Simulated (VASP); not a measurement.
Input of a VASP 6.6.1 run:

Contents of INCAR:

```
SYSTEM = In2Bi
PREC = Accurate ; ENCUT = 520
EDIFF = 1E-6 ; ISMEAR = 1
SIGMA = 0.05 ; LREAL = .FALSE.
LASPH = .TRUE. ; NELM = 100
ALGO = Normal ; ISIF = 2
LWAVE = .FALSE. ; LCHARG = .FALSE.
GGA = PS ; NBANDS = 28
```

KPOINTS

```
Automatic mesh
0
G
  4 4 6
  0 0 0
```

File POSCAR:

```
In2Bi
1.0
    5.4821700000      0.0000000000      0.0000000000
   -2.7410800000      4.7477000000      0.0000000000
    0.0000000000      0.0000000000      3.3539200000
In Bi
2 1
Direct
    0.0012900000      0.0043900000      0.5025000000
    0.3437200000      0.6705100000      0.0027100000
    0.6645000000      0.3391300000      0.5076300000
```

Potentials or basis: VASP PAW PBE potentials, release 64 (In_d, Bi_d).

Run with:

```sh
$ cat potpaw_PBE.64/In_d/POTCAR potpaw_PBE.64/Bi_d/POTCAR > POTCAR
$ mpirun -np 1 vasp_std > vasp.out
```

(1) Predict the largest force.

(2) What does it give for the pressure?

Results:

(1) 0.125 eV/Å.

(2) -1.4 GPa.

Caveat: the PAW data sets were made with another functional, which shifts forces and pressure a little.

Timing: a run of the PBEsol single point behind this (3 atoms in its input) took 1.9 min (wall time) on one MPI rank of Intel Xeon Platinum 8275CL (Skylake/Cascade Lake). The host was shared with other jobs, which can slow a run.
